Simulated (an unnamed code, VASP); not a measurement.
# InGaP2: VASP beside the unnamed code

INCAR

```
PREC = Accurate
ENCUT = 500
EDIFF = 1E-6
ISMEAR = 0
SIGMA = 0.01
LREAL = F
LASPH = T
NELM = 120
ALGO = Normal
ISIF = 2
LWAVE = F
LCHARG = T
GGA = PE
LELF = T
LVHAR = T
NBANDS = 26
GGA_COMPAT = F
```

Contents of KPOINTS:

```
regular mesh
0
Gamma
  6 6 4
```

POSCAR

```
InGaP2
1.0
    4.0841311760      0.0000000000      0.0000000000
    0.0000000000      4.0841311760      0.0000000000
    0.0000000000      0.0000000000      5.8166698450
Ga P In
1 2 1
Direct
    0.0000000000      0.0000000000      0.0000000000
    0.0000000000      0.5000000000      0.2291933904
    0.5000000000      0.0000000000      0.7708066096
    0.5000000000      0.5000000000      0.5000000000
```

Input for the unnamed code:

```yaml
crystal:
  lattice:
    - [4.084131176, 0.0, 0.0]
    - [0.0, 4.084131176, 0.0]
    - [0.0, 0.0, 5.816669845]
  atoms:
    - { symbol: Ga, position: [0.0, 0.0, 0.0] }
    - { symbol: P, position: [0.0, 0.5, 0.2291933904] }
    - { symbol: In, position: [0.5, 0.5, 0.5] }
    - { symbol: P, position: [0.5, 0.0, 0.7708066096] }
kpoints:
  mp_grid: { grid: [6, 6, 4] }
hamiltonian:
  xc: pbe
scf:
  occupations: { method: fixed }
  n_extra_bands: 5
output:
  forces: true
  stress: true
  eigenvalues: true
```

Alike in both runs: task single point; functional PBE; k mesh 6 × 6 × 4; no spin polarisation.

|  | VASP | unnamed code |
| --- | --- | --- |
| version | VASP 6.6.1 | unnamed code |
| potentials or method | VASP PAW PBE potentials, release 64 (Ga_d, P, In_d) | plane waves, PAW |
| plane-wave cutoff (eV) | 500 | 420 |
| occupations | gaussian, width 0.01 eV | fixed |
| valence electrons in the cell | 36 | 36 |

|  | VASP | unnamed code | unnamed code less VASP |
| --- | --- | --- | --- |
| gap on the k mesh at the Fermi level (eV) | 0.57 | 0.58 | +0.004 |
| pressure (GPa) | -1.9 | -1.9 | +0.02 |
| rms of the force components (eV/Å) | 0.012 | 0.011 | -0.0017 |

Run times:

- unnamed code: 4 s of wall time on 2 threads of an Arm Neoverse V1, started by `dft run input.yaml --threads 2 --pin off --max-ram 2764MiB --backend cpu --events-out ev --progress --plain --runs-dir out`.

Each run was timed once on a host shared with other jobs, which can slow it. A run may also have computed things that aren't shown. The unnamed code was a development build.
